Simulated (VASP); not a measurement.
# MgO (Fm-3m) in VASP: a series of runs

Runs on MgO. Level: PBE. Tasks: relaxation of cell and atoms, single point.

All numbers are computed with VASP 6.6.1; they aren't measurements. Logs are shortened: lines on timing, memory, paths and dates and some standing lists are left out, and cuts for length are marked.

**Experimental background.**

From “Electronic structure of alkaline earth and post-transition metal oxides”, 2009, arxiv:0908.1581, for a bulk crystal of MgO: band gap 7.83 eV.

The results are compared with them further down.

## (1) The cell of the first run

It takes space group Fm-3m (No. 225, cubic). Conventional cell: a = 4.217 Å, b = 4.217 Å, c = 4.217 Å, α = 90.00°, β = 90.00°, γ = 90.00°. Mg (site symmetry m-3m) has 6 O at 2.11 Å within 2.8 Å. Within 2.8 Å of O (site symmetry m-3m) lie 6 Mg at 2.11 Å.

## (2) Relaxation of cell and atoms, PBE, target pressure 0.61 GPa, at which the enthalpy is minimised

INCAR

```
PREC = Accurate
ENCUT = 600
EDIFF = 1E-7
ISMEAR = 0
SIGMA = 0.02
LREAL = F
LASPH = T
NELM = 120
ALGO = Normal
ISIF = 3
LWAVE = F
LCHARG = F
GGA = PE
IBRION = 2
NSW = 100
EDIFFG = -0.002
PSTRESS = 6.1
GGA_COMPAT = F
NELMIN = 4
```

KPOINTS

```
Automatic mesh
0
Gamma
  14 14 14
```

POSCAR

```
MgO
1.0
    0.0000000000      2.1085000000      2.1085000000
    2.1085000000      0.0000000000      2.1085000000
    2.1085000000      2.1085000000      0.0000000000
Mg O
1 1
Direct
    0.0000000000      0.0000000000      0.0000000000
    0.5000000000      0.5000000000      0.5000000000
```

Potentials or basis: VASP PAW PBE potentials, release 64 (Mg, O).

The run is started by

```console
> cat potpaw_PBE.64/Mg/POTCAR potpaw_PBE.64/O/POTCAR > POTCAR
> mpirun -np 1 vasp_std > vasp.out
```

OUTCAR:

```text
PREC = Accurate
   ENCUT = 600
   EDIFF = 1E-7
   ISMEAR = 0
   LREAL = F
   LASPH = T
   NELM = 120
   ISIF = 3
   GGA = PE
   IBRION = 2
   NSW = 100
   EDIFFG = -0.002
   PSTRESS = 6.1
   NELMIN = 4

 ion  position               nearest neighbor table
   1  0.000  0.000  0.000-   2 2.11   2 2.11   2 2.11   2 2.11   2 2.11   2 2.11
   2  0.500  0.500  0.500-   1 2.11   1 2.11   1 2.11   1 2.11   1 2.11   1 2.11

  LATTYP: Found a face centered cubic cell.
 ALAT       =     4.2170000000

  Lattice vectors:

 A1 = (   0.0000000000,   2.1085000000,   2.1085000000)
 A2 = (   2.1085000000,   0.0000000000,   2.1085000000)
 A3 = (   2.1085000000,   2.1085000000,   0.0000000000)

Analysis of symmetry for initial positions (statically):
=====================================================================
 Subroutine PRICEL returns:
 Original cell was already a primitive cell.

 Routine SETGRP: Setting up the symmetry group for a
 face centered cubic supercell.

 Subroutine GETGRP returns: Found 48 space group operations
 (whereof 48 operations were pure point group operations)
 out of a pool of 48 trial point group operations.

The static configuration has the point symmetry O_h .

Analysis of symmetry for dynamics (positions and initial velocities):
=====================================================================
 Subroutine PRICEL returns:
 Original cell was already a primitive cell.

 Routine SETGRP: Setting up the symmetry group for a
 face centered cubic supercell.

 Subroutine GETGRP returns: Found 48 space group operations
 (whereof 48 operations were pure point group operations)
 out of a pool of 48 trial point group operations.

The dynamic configuration has the point symmetry O_h .

 Subroutine INISYM returns: Found 48 space group operations
 (whereof 48 operations are pure point group operations),
 and found     1 'primitive' translations

----------------------------------------------------------------------------------------

                                     Primitive cell

  volume of cell :      18.7478

  direct lattice vectors                    reciprocal lattice vectors
     0.000000000  2.108500000  2.108500000    -0.237135404  0.237135404  0.237135404
     2.108500000  0.000000000  2.108500000     0.237135404 -0.237135404  0.237135404
     2.108500000  2.108500000  0.000000000     0.237135404  0.237135404 -0.237135404

  length of vectors
     2.981869296  2.981869296  2.981869296     0.410730569  0.410730569  0.410730569

  position of ions in fractional coordinates (direct lattice)
     0.000000000  0.000000000  0.000000000
     0.500000000  0.500000000  0.500000000

  ion indices of the primitive-cell ions
   primitive index   ion index
                 1           1
                 2           2

----------------------------------------------------------------------------------------

 KPOINTS: Automatic mesh

Automatic generation of k-mesh.
 Grid dimensions read from file:
 generate k-points for:   14   14   14

 Generating k-lattice:

  Cartesian coordinates                     Fractional coordinates (reciprocal lattice)
    -0.016938243  0.016938243  0.016938243     0.071428571  0.000000000  0.000000000
     0.016938243 -0.016938243  0.016938243     0.000000000  0.071428571  0.000000000
     0.016938243  0.016938243 -0.016938243     0.000000000  0.000000000  0.071428571

  Length of vectors
     0.029337898  0.029337898  0.029337898

  Shift w.r.t. Gamma in fractional coordinates (k-lattice)
     0.000000000  0.000000000  0.000000000

 Subroutine IBZKPT returns following result:
 ===========================================

 Found    104 irreducible k-points:

 Following reciprocal coordinates:
            Coordinates               Weight
  0.000000  0.000000  0.000000      1.000000
  0.071429  0.000000  0.000000      8.000000
  0.142857  0.000000  0.000000      8.000000
  0.214286  0.000000  0.000000      8.000000
  0.285714  0.000000  0.000000      8.000000
  0.357143  0.000000  0.000000      8.000000
[... 16 lines left out ...]
  0.214286  0.142857  0.000000     24.000000
  0.285714  0.142857  0.000000     24.000000
 [... further k-points ...]
   k-points           NKPTS =    104   k-points in BZ     NKDIM =    104   number of bands    NBANDS=      8
   number of dos      NEDOS =    301   number of ions     NIONS =      2
   total plane-waves  NPLWV =  13824
   dimension x,y,z NGX =    24 NGY =   24 NGZ =   24
   dimension x,y,z NGXF=    48 NGYF=   48 NGZF=   48
   ions per type =               1   1
   NGX,Y,Z   is equivalent  to a cutoff of  13.38, 13.38, 13.38 a.u.
   NGXF,Y,Z  is equivalent  to a cutoff of  26.76, 26.76, 26.76 a.u.
 SYSTEM =  unknown system
   PREC   = accura    normal or accurate (medium, high low for compatibility)
   ISTART =      0    job   : 0-new  1-cont  2-samecut
   ICHARG =      2    charge: 1-file 2-atom 10-const
   ISPIN  =      1    spin polarized calculation?
   LNONCOLLINEAR =      F non collinear calculations
   LSORBIT =      F    spin-orbit coupling
   LASPH  =      T    aspherical Exc in radial PAW
   ENCUT  =  600.0 eV  44.10 Ry    6.64 a.u.   5.96  5.96  5.96*2*pi/ulx,y,z
   NELM   =    120;   NELMIN=  4; NELMDL= -5     # of ELM steps
   EDIFF  = 0.1E-06   stopping-criterion for ELM
   LREAL  =      F    real-space projection
   EDIFFG = -.2E-02   stopping-criterion for IOM
   NSW    =    100    number of steps for IOM
   IBRION =      2    ionic relax: 0-MD 1-quasi-New 2-CG
   NFREE  =      1    steps in history (QN), initial steepest desc. (CG)
   ISIF   =      3    stress and relaxation
   ISYM   =      2    0-nonsym 1-usesym 2-fastsym
   POTIM  = 0.5000    time-step for ionic-motion
   TEBEG  =    0.0;   TEEND  =   0.0 temperature during run
   PSTRESS=    6.1 pullay stress
   NELECT =       8.0000    total number of electrons
   NUPDOWN=      -1.0000    fix difference up-down
   EMIN   =  10.00;   EMAX   =-10.00  energy-range for DOS
   EFERMI =   0.00;   METHOD = LEGACY
   ISMEAR =     0;   SIGMA  =   0.02  broadening in eV -4-tet -1-fermi 0-gaus
   EFERMI_NEDOS =   21; number of points for ismear=-14 and -15
   IALGO  =     38    algorithm
   IMIX   =      4    mixing-type and parameters
     AMIX     =   0.40;   BMIX     =  1.00
     AMIX_MAG =   1.60;   BMIX_MAG =  1.00
  volume/ion in A,a.u.               =       9.37        63.26
  Fermi-wavevector in a.u.,A,eV,Ry     =   1.232503  2.329092 20.668107  1.519063
  Thomas-Fermi vector in A             =   2.367270
   LORBIT       =      0    0 simple, 1 ext, 2 COOP (PROOUT), +10 PAW based schemes
   GGA     = PE    functional components
   LHFCALC =     F    Hartree Fock is set to
   AEXX    =    0.0000 exact exchange contribution
   IVDW    =     0    specifies the selected vdW correction
   LEPSILON=     F    determine dielectric tensor
   LRPA    =     F    only Hartree local field effects (RPA)
 conjugate gradient relaxation of ions
 non-spin polarized calculation
 Gauss-broadening in eV      SIGMA  =   0.02
  energy-cutoff  :      600.00
  volume of cell :       18.75
 maximum number of plane-waves:       637
   NGX = 11   NGY = 11   NGZ = 11

--------------------------------------- Ionic step        1  -------------------------------------------

 number of electron       8.0000005 magnetization

 Free energy of the ion-electron system (eV)
  ---------------------------------------------------
  ext. energy  EPLUGINS =         0.00000000
  ---------------------------------------------------
  free energy    TOTEN  =       -11.91050072 eV

  energy without entropy =      -11.91050072  energy(sigma->0) =      -11.91050072

------------------------ aborting loop because EDIFF is reached ----------------------------------------

  FORCE on cell =-STRESS in cart. coord.  units (eV):
  Direction    XX          YY          ZZ          XY          YZ          ZX
  --------------------------------------------------------------------------------------
  -------------------------------------------------------------------------------------
  Total        0.3652031      0.3652031      0.3652031     -0.0000000      0.0000000     -0.0000000
  in kB       31.2100325     31.2100325     31.2100325     -0.0000000      0.0000000     -0.0000000
  external PRESSURE =      25.1100325 kB  Pullay stress =       6.1000000 kB
[... 61 lines left out ...]
  enthalpy is  TOTEN    =       -11.8411566202 eV   P V=        0.0729073963

--------------------------------------- Ionic step        3  -------------------------------------------

 number of electron       8.0000005 magnetization

 Free energy of the ion-electron system (eV)
  ---------------------------------------------------
  ext. energy  EPLUGINS =         0.00000000
  ---------------------------------------------------
  free energy    TOTEN  =       -11.91393737 eV

  energy without entropy =      -11.91393737  energy(sigma->0) =      -11.91393737

 E-fermi :   3.1586     XC(G=0): -10.9873

 val. band max:        3.0418761861   @ k =   0.0000   0.0000   0.0000
 cond. band min:       7.5841520480   @ k =   0.0000   0.0000   0.0000
 fundamental gap:      4.5422758618
 Fermi energy:         3.1585655603

 k-point     1 :       0.0000    0.0000    0.0000
  band No.  band energies     occupation
      1     -14.1231      2.00000
      2       3.0419      2.00000
      3       3.0419      2.00000
      4       3.0419      2.00000
      5       7.5842      0.00000
      6      18.7346      0.00000
      7      18.7346      0.00000
      8      18.7346      0.00000
[... 243 lines left out ...]
 k-point    24 :       0.2857    0.1429    0.0000
  band No.  band energies     occupation
      1     -13.4616      2.00000
      2       0.4361      2.00000
      3       2.4237      2.00000
      4       2.4717      2.00000
      5      10.5617      0.00000
      6      14.8599      0.00000
      7      18.8171      0.00000
      8      19.8586      0.00000

 [... further k-points ...]

------------------------ aborting loop because EDIFF is reached ----------------------------------------

  FORCE on cell =-STRESS in cart. coord.  units (eV):
  Direction    XX          YY          ZZ          XY          YZ          ZX
  --------------------------------------------------------------------------------------
  -------------------------------------------------------------------------------------
  Total        0.0728146      0.0728146      0.0728146      0.0000000      0.0000000     -0.0000000
  in kB        6.1253668      6.1253668      6.1253668      0.0000000      0.0000000     -0.0000000
  external PRESSURE =       0.0253668 kB  Pullay stress =       6.1000000 kB
[... 17 lines left out ...]
  FREE ENERGIE OF THE ION-ELECTRON SYSTEM (eV)
  ---------------------------------------------------
  free  energy   TOTEN  =       -11.9139373687 eV

  energy  without entropy=      -11.9139373687  energy(sigma->0) =      -11.91393737

  enthalpy is  TOTEN    =       -11.8414243106 eV   P V=        0.0725130581

 reached required accuracy - stopping structural energy minimisation
```

Run time: 40 s. Hardware: 1 thread of Intel Xeon (Emerald Rapids), shared host; peak memory 0.16 GiB.

Results:

* Free energy: -11.9139 eV
* Relaxed volume: 9.52 Å³/atom
* Relaxed cell: a = 2.998 Å, b = 2.998 Å, c = 2.998 Å, α = 60.00°, β = 60.00°, γ = 60.00°
* Space group after relaxing (to 0.1 Å): Fm-3m (No. 225)
* Energy change on relaxing (the run minimises the enthalpy): -1.7 meV/atom
* Ionic steps: 3
* Pressure after relaxing: 0.6 GPa
* Band gap on the k mesh: 4.54 eV

The path:
```tsv
step	energy change (eV)	largest force (eV/Å)	pressure (GPa)	volume (Å³)
1	0.0000	0.0000	3.12	18.75
2	-0.0036	0.0000	-0.21	19.15
3	-0.0034	0.0000	0.61	19.05
```

Final structure:
```cif
data_structure
_symmetry_space_group_name_H-M 'P 1'
_symmetry_Int_Tables_number 1
_cell_length_a 2.9976
_cell_length_b 2.9976
_cell_length_c 2.9976
_cell_angle_alpha 60.000
_cell_angle_beta 60.000
_cell_angle_gamma 60.000
_cell_volume 19.05
loop_
_atom_site_label
_atom_site_type_symbol
_atom_site_fract_x
_atom_site_fract_y
_atom_site_fract_z
_atom_site_occupancy
Mg1 Mg 0.00000 0.00000 0.00000 1
O1 O 0.50000 0.50000 0.50000 1
```

Caveat: the cell is relaxed towards a set pressure, so the run minimises the enthalpy, not the energy. PBE usually gives volumes a little too large and moduli too small.

## (3) Single point, PBE

This run uses another cell than the first one, of 9.58 Å³/atom.

INCAR

```
SYSTEM = MgO
ALGO = Normal ; EDIFF = 1E-6
ENCUT = 600 ; GGA = PE
GGA_COMPAT = .FALSE. ; ISIF = 2
ISMEAR = 0 ; LASPH = .TRUE.
LCHARG = .FALSE. ; LREAL = .FALSE.
LWAVE = .FALSE. ; NBANDS = 11
NELM = 120 ; PREC = Accurate
SIGMA = 0.02
```

KPOINTS

```
k-points
0
G
  14 14 14
  0 0 0
```

POSCAR

```
MgO
1.0
    0.0000000000      2.1239787511      2.1239787511
    2.1239787511      0.0000000000      2.1239787511
    2.1239787511      2.1239787511      0.0000000000
Mg O
1 1
Direct
    0.0000000000      0.0000000000      0.0000000000
    0.5000000000      0.5000000000      0.5000000000
```

Potentials or basis: VASP PAW PBE potentials, release 64 (Mg, O).

The run is started by

```console
> cat potpaw_PBE.64/Mg/POTCAR potpaw_PBE.64/O/POTCAR > POTCAR
> mpirun -np 1 vasp_std > vasp.out
```

It used 13 s of CPU time on 1 thread of Intel(R) Xeon(R) Processor (Emerald Rapids), with other jobs on the host.

The run converged. Its results:

```yaml
Free_energy: -11.9150 eV
Pressure: -0.4 GPa
Band_gap_on_the_k_mesh: 4.48 eV
```

Levels at points of the mesh, in eV from the valence-band top:
```
           k point  band 1  band 2  band 3  band 4  band 5  band 6  band 7  band 8  band 9
(0.00, 0.00, 0.00)  -17.13    0.00    0.00    0.00    4.48   15.66   15.66   15.66   19.51
(0.50, 0.00, 0.00)  -15.91   -4.51   -0.63   -0.63    7.74   12.32   16.05   16.05   20.51
(0.50, 0.50, 0.00)  -15.66   -3.98   -1.31   -1.31    9.09    9.70   12.83   18.59   18.59
```

## (4) How close it comes

Step 3. Against the measured gap of MgO, 7.83 eV (quoted in “Electronic structure of alkaline earth and post-transition metal oxides”, 2009, arxiv:0908.1581), the calculated 4.48 eV is off by -3.35 eV. The value is that of PBE on a finite k mesh, which can miss the band edges, without temperature or zero-point motion. Semilocal functionals fall short of measured gaps as a rule.
